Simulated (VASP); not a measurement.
Runs of VASP 6.6.1 on LuBi. Symmetry: Pm-3m, No. 221, cubic system. The conventional cell has a = 3.819 Å, b = 3.819 Å, c = 3.819 Å, α = 90.00°, β = 90.00°, γ = 90.00°. Within 4.4 Å of Lu (site symmetry m-3m) lie 8 Bi at 3.31 Å and 6 Lu at 3.82 Å. Within 4.4 Å of Bi (site symmetry m-3m) lie 8 Lu at 3.31 Å and 6 Bi at 3.82 Å. 

```tsv
level	spin	k mesh	cutoff (eV)	gap on the mesh (eV)	pressure (GPa)
PBE	off	4 × 4 × 4	600	none	(a)
r2SCAN	off	6 × 6 × 6	660	none	0.2
PBE	off	6 × 6 × 6	600	none	0.9
PBE	non-collinear, zero start, SOC	4 × 4 × 4	600	-	0.6
```

Alike in all rows: task single point; potentials or basis VASP PAW PBE potentials, release 64 (Lu, Bi_d); cell as given; smearing fermi-dirac 0.02 eV.

Fill in the values left out.

(a) 0.8.

Caveats: some runs use coarse meshes; the structure was generated, so it needn't be the stable form of LuBi; spin-orbit coupling is left out, which moves the levels of the heavy elements (at least some runs); the PAW data sets were made with another functional, which shifts forces and pressure a little (at least some runs).

A k mesh can miss the band edges, and rows without SOC leave out spin-orbit coupling on Bi, Lu.

A gap of «none» marks levels without a gap at the run's occupations.

Wall-clock times with 2 atoms in the input: PBE single point (2 runs), 12 to 17 s each; PBE single point with spin-orbit coupling, 41 s; r2SCAN single point, 1.9 min. They ran on one MPI rank of Intel Xeon (Emerald Rapids) or Intel Xeon 8481C. The times give a sense of scale, and aren't a controlled comparison. The hosts were shared, so the times are rough.
